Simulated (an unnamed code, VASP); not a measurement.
**Two plane-wave programs on SnO2**

File INCAR:

```
PREC = Accurate ; ENCUT = 520
EDIFF = 1E-6 ; ISMEAR = 0
SIGMA = 0.01 ; LREAL = F
LASPH = T ; NELM = 120
ALGO = Normal ; ISIF = 2
LWAVE = F ; LCHARG = F
LDIPOL = T ; IDIPOL = 3
DIPOL = 0.5 0.5 0.312 ; GGA = PE
NBANDS = 20 ; GGA_COMPAT = F
NELMDL = -8
```

KPOINTS

```
Automatic mesh
0
Gamma
  6 6 1
```

File POSCAR:

```
SnO2
1.0
    3.0620983143      0.0000000000      0.0000000000
   -1.5310491572      2.6518549290      0.0000000000
    0.0000000000      0.0000000000     28.8864204808
Sn O
1 2
Direct
    0.3333333333      0.6666666667      0.3115650832
    0.6666666667      0.3333333333      0.3533667837
    0.6666666667      0.3333333333      0.2697633827
```

Input for the unnamed code:

```yaml
crystal:
  lattice:
    - [3.0620983143, 0.0, 0.0]
    - [-1.5310491572, 2.651854929, 0.0]
    - [0.0, 0.0, 28.8864204808]
  atoms:
    - { symbol: Sn, position: [0.3333333333, 0.6666666667, 0.3115650832] }
    - { symbol: O, position: [0.6666666667, 0.3333333333, 0.3533667837] }
    - { symbol: O, position: [0.6666666667, 0.3333333333, 0.2697633827] }
  periodic: [true, true, false]
kpoints:
  mp_grid: { grid: [6, 6, 1] }
hamiltonian:
  xc: pbe
scf:
  occupations: { method: fixed }
  n_extra_bands: 4
output:
  forces: true
  stress: true
  eigenvalues: true
```

Alike in both runs: task single point; functional PBE; k mesh 6 × 6 × 1; no spin polarisation.

```csv
,VASP,unnamed code
version,VASP 6.6.1,unnamed code
potentials or method,"VASP PAW PBE potentials, release 64 (Sn_d, O)","plane waves, PAW"
plane-wave cutoff (eV),520,420
occupations,"gaussian, width 0.01 eV",fixed
valence electrons in the cell,26,26
```

|  | VASP | unnamed code | unnamed code less VASP |
| --- | --- | --- | --- |
| gap on the k mesh at the Fermi level (eV) | 0.64 | 0.67 | +0.035 |
| rms of the force components (eV/Å) | 0.341 | 0.305 | -0.0355 |

Atom by atom the forces differ by 0.036 eV/Å (rms over components).

Cost of the runs:

- unnamed code: 1.3 s of wall time on 4 threads of an Arm Neoverse V1, started by `dft run input.yaml --threads 4 --pin off --max-ram 4608MiB --backend cpu --events-out ev --progress --plain --runs-dir out`.

Each time is that of a single run on a shared host, so it is rough. A time includes anything else that the run computed. The unnamed code was a development build. These times show the scale of the cost.
